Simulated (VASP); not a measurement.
Here is a VASP 6.6.1 calculation.

File INCAR:

```
PREC     = Accurate       # precision mode
ENCUT    = 600            # plane-wave cutoff, eV
EDIFF    = 1E-7           # SCF threshold, eV
ISMEAR   = 0              # smearing method
SIGMA    = 0.1            # smearing width, eV
LREAL    = F              # projectors in reciprocal space
LASPH    = T              # aspherical terms in the spheres
NELM     = 150            # most SCF steps
ALGO     = Normal         # electronic algorithm
ISIF     = 3              # what is computed and relaxed
LWAVE    = F              # write WAVECAR
LCHARG   = F              # write CHGCAR
ISPIN    = 2              # spin polarisation
MAGMOM   = 2.5 0          # initial moments
LORBIT   = 11             # projections on sites
LMAXMIX  = 4              # l up to which the mixer works
LDAU     = T              # DFT+U
LDAUTYPE = 2            
LDAUL    = 2 -1           # shell
LDAUU    = 6.2 0          # U, eV
LDAUJ    = 0 0          
LDAUPRINT= 1            
GGA      = PE             # functional
IBRION   = 2              # ionic algorithm
NSW      = 80             # ionic steps
EDIFFG   = -0.01          # ionic threshold
```

File KPOINTS:

```
regular mesh
0
Gamma
  14 14 14
```

The input POSCAR:

```
WO
1.0
    2.9278987875      0.0000000000      0.0000000000
    0.0000000000      2.9278987875      0.0000000000
    0.0000000000      0.0000000000      2.9278987875
W O
1 1
Direct
    0.0000000000      0.0000000000      0.0000000000
    0.5000000000      0.5000000000      0.5000000000
```

Potentials or basis: VASP PAW PBE potentials, release 64 (W_sv, O).

Command:

```bash
$ cat potpaw_PBE.64/W_sv/POTCAR potpaw_PBE.64/O/POTCAR > POTCAR
$ mpirun -np 1 vasp_std > vasp.out
```

Q: Estimate the net moment.

A: 1.21 μB per cell.

Q: Estimate the relaxed volume.

A: 11.94 Å³/atom.

Step by step:
```tsv
step	energy change (eV)	largest force (eV/Å)	pressure (GPa)	volume (Å³)
1	0.0000	0.0000	-9.52	25.10
2	0.0188	0.0000	13.73	22.49
3	-0.0377	0.0000	-0.08	23.89
```

Time and hardware: the PBE+U cell relaxation behind this (2 atoms in its input) took 2 min on one MPI rank of Intel Xeon Platinum 8559C (Emerald Rapids). The host was shared with other jobs, which can slow a run.
